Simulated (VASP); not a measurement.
# Ru (P6_3/mmc) in VASP: single point with PBEsol

Aim: the single point of Ru with PBEsol.

Program: VASP 6.6.1. These are calculated values, not measurements. Logs are shortened: lines on timing, memory, paths and dates and some standing lists are left out, and cuts for length are marked.

**1. The cell of the first run**

It takes space group P6_3/mmc (No. 194, hexagonal). Conventional cell: a = 2.620 Å, b = 2.620 Å, c = 4.124 Å, α = 90.00°, β = 90.00°, γ = 120.00°. Ru (site symmetry -6m2) has 12 Ru at 2.56 to 2.62 Å within 3.4 Å.

**2. Single point, PBEsol, collinear spin, ferromagnetic start (12.26 Å³/atom)**

File INCAR:

```
SYSTEM = Ru
ALGO     = Normal         ! electronic algorithm
EDIFF    = 1E-6           ! SCF threshold, eV
ENCUT    = 520            ! plane-wave cutoff, eV
GGA      = PS             ! functional
ISIF     = 2              ! what is computed and relaxed
ISMEAR   = -1             ! smearing method
ISPIN    = 2              ! spin polarisation
LASPH    = .True.         ! aspherical terms in the spheres
LCHARG   = .False.        ! write CHGCAR
LMAXMIX  = 4              ! l up to which the mixer works
LORBIT   = 11             ! projections on sites
LREAL    = .False.        ! projectors in reciprocal space
LWAVE    = .False.        ! write WAVECAR
MAGMOM   = 1 1            ! initial moments
NBANDS   = 25             ! bands
NELM     = 150            ! most SCF steps
PREC     = Accurate       ! precision mode
SIGMA    = 0.05           ! smearing width, eV
```

File KPOINTS:

```
k-points
0
Gamma
  22 22 12
  0 0 0
```

File POSCAR:

```
Ru
1.0
    2.6197495706      0.0000000000      0.0000000000
   -1.3098747853      2.2687696797      0.0000000000
    0.0000000000      0.0000000000      4.1239341676
Ru
2
Direct
    0.3333333333      0.6666666667      0.2500000000
    0.6666666667      0.3333333333      0.7500000000
```

Potentials or basis: VASP PAW PBE potentials, release 64 (Ru_pv).

Started as:

```
> cat potpaw_PBE.64/Ru_pv/POTCAR > POTCAR
> mpirun -np 1 vasp_std > vasp.out
```

OUTCAR:

```text
SYSTEM = Ru
   EDIFF = 1E-6
   ENCUT = 520
   GGA = PS
   ISIF = 2
   ISMEAR = -1
   ISPIN = 2
   LASPH = .True.
   LORBIT = 11
   LREAL = .False.
   NELM = 150
   PREC = Accurate

 ion  position               nearest neighbor table
   1  0.333  0.667  0.250-   2 2.56   2 2.56   2 2.56   2 2.56   2 2.56   2 2.56
   2  0.667  0.333  0.750-   1 2.56   1 2.56   1 2.56   1 2.56   1 2.56   1 2.56

  LATTYP: Found a hexagonal cell.
 ALAT       =     2.6197495706
 C/A-ratio  =     1.5741711398

  Lattice vectors:

 A1 = (   2.6197495706,   0.0000000000,   0.0000000000)
 A2 = (  -1.3098747853,   2.2687696797,   0.0000000000)
 A3 = (   0.0000000000,   0.0000000000,   4.1239341676)

Analysis of symmetry for initial positions (statically):
=====================================================================
 Subroutine PRICEL returns:
 Original cell was already a primitive cell.

 Routine SETGRP: Setting up the symmetry group for a
 hexagonal supercell.

 Subroutine GETGRP returns: Found 24 space group operations
 (whereof 12 operations were pure point group operations)
 out of a pool of 24 trial point group operations.

The static configuration has the point symmetry D_3d.
 The point group associated with its full space group is D_6h.

Analysis of symmetry for dynamics (positions and initial velocities):
=====================================================================
 Subroutine PRICEL returns:
 Original cell was already a primitive cell.

 Routine SETGRP: Setting up the symmetry group for a
 hexagonal supercell.

 Subroutine GETGRP returns: Found 24 space group operations
 (whereof 12 operations were pure point group operations)
 out of a pool of 24 trial point group operations.

The dynamic configuration has the point symmetry D_3d.
 The point group associated with its full space group is D_6h.

Analysis of structural, dynamic, and magnetic symmetry:
=====================================================================
 Subroutine PRICEL returns:
 Original cell was already a primitive cell.

 Routine SETGRP: Setting up the symmetry group for a
 hexagonal supercell.

 Subroutine GETGRP returns: Found 24 space group operations
 (whereof 12 operations were pure point group operations)
 out of a pool of 24 trial point group operations.

The overall configuration has the point symmetry D_3d.
 The point group associated with its full space group is D_6h.

 Subroutine INISYM returns: Found 24 space group operations
 (whereof 12 operations are pure point group operations),
 and found     1 'primitive' translations

----------------------------------------------------------------------------------------

                                     Primitive cell

  volume of cell :      24.5110

  direct lattice vectors                    reciprocal lattice vectors
     2.619749571  0.000000000  0.000000000     0.381715875  0.220383763  0.000000000
    -1.309874785  2.268769680  0.000000000     0.000000000  0.440767527  0.000000000
     0.000000000  0.000000000  4.123934168     0.000000000  0.000000000  0.242486897

  length of vectors
     2.619749571  2.619749571  4.123934168     0.440767527  0.440767527  0.242486897

  position of ions in fractional coordinates (direct lattice)
     0.333333333  0.666666667  0.250000000
     0.666666667  0.333333333  0.750000000

  ion indices of the primitive-cell ions
   primitive index   ion index
                 1           1
                 2           2

----------------------------------------------------------------------------------------

 KPOINTS: k-points

Automatic generation of k-mesh.
 Grid dimensions read from file:
 generate k-points for:   22   22   12

 Generating k-lattice:

  Cartesian coordinates                     Fractional coordinates (reciprocal lattice)
     0.017350722  0.010017444  0.000000000     0.045454545 -0.000000000  0.000000000
     0.000000000  0.020034888  0.000000000     0.000000000  0.045454545  0.000000000
     0.000000000  0.000000000  0.020207241     0.000000000  0.000000000  0.083333333

  Length of vectors
     0.020034888  0.020034888  0.020207241

  Shift w.r.t. Gamma in fractional coordinates (k-lattice)
     0.000000000  0.000000000  0.000000000

 Subroutine IBZKPT returns following result:
 ===========================================

 Found    364 irreducible k-points:

 Following reciprocal coordinates:
            Coordinates               Weight
  0.000000  0.000000  0.000000      1.000000
  0.045455 -0.000000  0.000000      6.000000
  0.090909 -0.000000  0.000000      6.000000
  0.136364 -0.000000  0.000000      6.000000
  0.181818 -0.000000  0.000000      6.000000
  0.227273 -0.000000  0.000000      6.000000
[... 16 lines left out ...]
  0.090909  0.090909  0.000000      6.000000
  0.136364  0.090909  0.000000     12.000000
 [... further k-points ...]
   k-points           NKPTS =    364   k-points in BZ     NKDIM =    364   number of bands    NBANDS=     25
   number of dos      NEDOS =    301   number of ions     NIONS =      2
   total plane-waves  NPLWV =  12800
   dimension x,y,z NGX =    20 NGY =   20 NGZ =   32
   dimension x,y,z NGXF=    40 NGYF=   40 NGZF=   64
   ions per type =               2
   NGX,Y,Z   is equivalent  to a cutoff of  12.69, 12.69, 12.90 a.u.
   NGXF,Y,Z  is equivalent  to a cutoff of  25.38, 25.38, 25.80 a.u.
 SYSTEM =  Ru
   PREC   = accura    normal or accurate (medium, high low for compatibility)
   ISTART =      0    job   : 0-new  1-cont  2-samecut
   ICHARG =      2    charge: 1-file 2-atom 10-const
   ISPIN  =      2    spin polarized calculation?
   LNONCOLLINEAR =      F non collinear calculations
   LSORBIT =      F    spin-orbit coupling
   LASPH  =      T    aspherical Exc in radial PAW
   ENCUT  =  520.0 eV  38.22 Ry    6.18 a.u.   4.87  4.87  7.67*2*pi/ulx,y,z
   NELM   =    150;   NELMIN=  2; NELMDL= -5     # of ELM steps
   EDIFF  = 0.1E-05   stopping-criterion for ELM
   LREAL  =      F    real-space projection
   EDIFFG = 0.1E-04   stopping-criterion for IOM
   NSW    =      0    number of steps for IOM
   IBRION =     -1    ionic relax: 0-MD 1-quasi-New 2-CG
   NFREE  =      0    steps in history (QN), initial steepest desc. (CG)
   ISIF   =      2    stress and relaxation
   ISYM   =      2    0-nonsym 1-usesym 2-fastsym
   POTIM  = 0.5000    time-step for ionic-motion
   TEBEG  =    0.0;   TEEND  =   0.0 temperature during run
   PSTRESS=    0.0 pullay stress
   NELECT =      28.0000    total number of electrons
   NUPDOWN=      -1.0000    fix difference up-down
   EMIN   =  10.00;   EMAX   =-10.00  energy-range for DOS
   EFERMI =   0.00;   METHOD = LEGACY
   ISMEAR =    -1;   SIGMA  =   0.05  broadening in eV -4-tet -1-fermi 0-gaus
   EFERMI_NEDOS =   21; number of points for ismear=-14 and -15
   IALGO  =     38    algorithm
   IMIX   =      4    mixing-type and parameters
     AMIX     =   0.40;   BMIX     =  1.00
     AMIX_MAG =   1.60;   BMIX_MAG =  1.00
  volume/ion in A,a.u.               =      12.26        82.70
  Fermi-wavevector in a.u.,A,eV,Ry     =   1.711355  3.233993 39.847889  2.928737
  Thomas-Fermi vector in A             =   2.789485
   LORBIT       =     11    0 simple, 1 ext, 2 COOP (PROOUT), +10 PAW based schemes
   GGA     = PS    functional components
   LHFCALC =     F    Hartree Fock is set to
   AEXX    =    0.0000 exact exchange contribution
   IVDW    =     0    specifies the selected vdW correction
   LEPSILON=     F    determine dielectric tensor
   LRPA    =     F    only Hartree local field effects (RPA)
 spin polarized calculation
  energy-cutoff  :      520.00
  volume of cell :       24.51
 maximum number of plane-waves:       691
 NGX is ok and might be reduce to    20

 number of electron      28.0000001 magnetization      -0.0001584

 number of electron      28.0000001 magnetization       0.0000748

 Free energy of the ion-electron system (eV)
  ---------------------------------------------------
  ext. energy  EPLUGINS =         0.00000000
  ---------------------------------------------------
  free energy    TOTEN  =       -20.13216018 eV

  energy without entropy =      -20.12240796  energy(sigma->0) =      -20.12728407

 E-fermi :  14.6746     XC(G=0): -14.9239

 val. band max:       14.6741898254   @ k =   0.2727   0.0000   0.3333
 cond. band min:      14.6929595165   @ k =   0.3182   0.0455   0.2500
 fundamental gap:      0.0187696910
 Fermi energy:        14.6746126476

 spin component 1

 k-point     1 :       0.0000    0.0000    0.0000
  band No.  band energies     occupation
      1     -29.3985      1.00000
      2     -28.0865      1.00000
      3     -28.0865      1.00000
      4     -27.8464      1.00000
      5     -27.8464      1.00000
      6     -27.7795      1.00000
[... 17 lines left out ...]
     24      33.1697      0.00000
     25      38.4725      0.00000
[... 621 lines left out ...]
      3     -28.3028      1.00000
      4     -28.1213      1.00000
      5     -27.9187      1.00000
      6     -27.8685      1.00000
[... 17 lines left out ...]
     24      33.3158      0.00000
     25      33.9278      0.00000

 [... further k-points ...]

 spin component 2

 k-point     1 :       0.0000    0.0000    0.0000
  band No.  band energies     occupation
      1     -29.3984      1.00000
      2     -28.0865      1.00000
      3     -28.0865      1.00000
      4     -27.8464      1.00000
      5     -27.8464      1.00000
      6     -27.7794      1.00000
[... 17 lines left out ...]
     24      33.1699      0.00000
     25      38.4714      0.00000
[... 621 lines left out ...]
      3     -28.3027      1.00000
      4     -28.1213      1.00000
      5     -27.9186      1.00000
      6     -27.8684      1.00000
[... 17 lines left out ...]
     24      33.3158      0.00000
     25      33.9279      0.00000

 [... further k-points ...]
[... 5 lines left out ...]
  --------------------------------------------------------------------------------------
  -------------------------------------------------------------------------------------
  Total        5.2199719      5.2199719      5.8340222      0.0000000     -0.0000000      0.0000000
  in kB      341.2061395    341.2061395    381.3438521      0.0000000     -0.0000000      0.0000000
  external PRESSURE =     354.5853771 kB  Pullay stress =       0.0000000 kB

 VOLUME and BASIS-vectors are now :
 -----------------------------------------------------------------------------
  energy-cutoff  :      520.00
  volume of cell :       24.51
      direct lattice vectors                 reciprocal lattice vectors
     2.619749571  0.000000000  0.000000000     0.381715875  0.220383763  0.000000000
    -1.309874785  2.268769680  0.000000000     0.000000000  0.440767527  0.000000000
     0.000000000  0.000000000  4.123934168     0.000000000  0.000000000  0.242486897

 POSITION                                       TOTAL-FORCE (eV/Angst)
 -----------------------------------------------------------------------------------
     -0.00000      1.51251      1.03098         0.000000     -0.000000      0.000000
      1.30987      0.75626      3.09295        -0.000000      0.000000      0.000000
 -----------------------------------------------------------------------------------
    total drift:                                0.000000     -0.000000      0.000000

  FREE ENERGIE OF THE ION-ELECTRON SYSTEM (eV)
  ---------------------------------------------------
  free  energy   TOTEN  =       -20.1321601841 eV

  energy  without entropy=      -20.1224079605  energy(sigma->0) =      -20.12728407

 total charge

# of ion       s       p       d       tot
------------------------------------------
    1        0.448   6.388   6.074  12.910
    2        0.448   6.388   6.074  12.910
--------------------------------------------------
tot          0.895  12.777  12.147  25.819

 magnetization (x)

# of ion       s       p       d       tot
------------------------------------------
    1       -0.000  -0.000  -0.000  -0.000
    2       -0.000  -0.000  -0.000  -0.000
--------------------------------------------------
tot         -0.000  -0.000  -0.000  -0.000
```

Run time: 5.1 min. Hardware: 1 thread of Intel Xeon 8481C, shared host; peak memory 0.39 GiB.

What came out:

- Free energy: -20.1322 eV
- Pressure: 35.5 GPa
- Band gap on the k mesh: zero (filled and empty bands overlap)
- Net moment: 0.00 μB per cell
- Valence electrons inside the program's atomic spheres: Ru 12.91

Caveat: the cell stands under pressure; an empty level that is flat over the whole mesh can mark a ghost state of the potentials, or a narrow d or f band; the PAW data sets were made with another functional, which shifts forces and pressure a little.
